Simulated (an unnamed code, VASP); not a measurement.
**OsC3 in VASP and in the unnamed code**

```
CELL_PARAMETERS angstrom
3.27746 0.00000 0.00000
0.00000 3.27746 0.00000
0.00000 0.00000 3.27746
ATOMIC_POSITIONS crystal
Os 0.00000 0.00000 0.00000
C 0.00000 0.50000 0.50000
C 0.50000 0.00000 0.50000
C 0.50000 0.50000 0.00000
```

Alike in both runs: task single point; functional PBE; k mesh 6 × 6 × 6; occupations gaussian, width 0.1 eV; no spin polarisation.

```csv
,VASP,unnamed code
version,VASP 6.6.1,unnamed code
potentials or method,"VASP PAW PBE potentials, release 64 (Os, C)","scalar-relativistic, plane waves, PAW"
plane-wave cutoff (eV),520,420
valence electrons in the cell,20,28
```

The unnamed code gave:

* gap on the k mesh at the Fermi level (eV): none
* pressure (GPa): -7.0

Task: Which values does VASP return?

Result: gap on the k mesh at the Fermi level (eV): none; pressure (GPa): -5.2.

A gap of «none» marks a metal or a gap that the smearing closes. VASP's potentials hold 20 valence electrons a cell and the unnamed code's 28, so a difference there can come from the potentials and not from the codes.

Spin-orbit coupling is off throughout.

Cost of the runs:

- unnamed code: 0.51 s of wall time on 1 thread of an Intel Xeon 6975P-C (Granite Rapids), started by `dft run input.yaml --threads 1 --pin off --max-ram 2560MiB --backend cpu --events-out ev --progress --plain --runs-dir out`.

Each run was timed once on a shared host, so it is rough. A run may also have computed things that aren't shown. The unnamed code was a development build. These times show the scale of the cost.
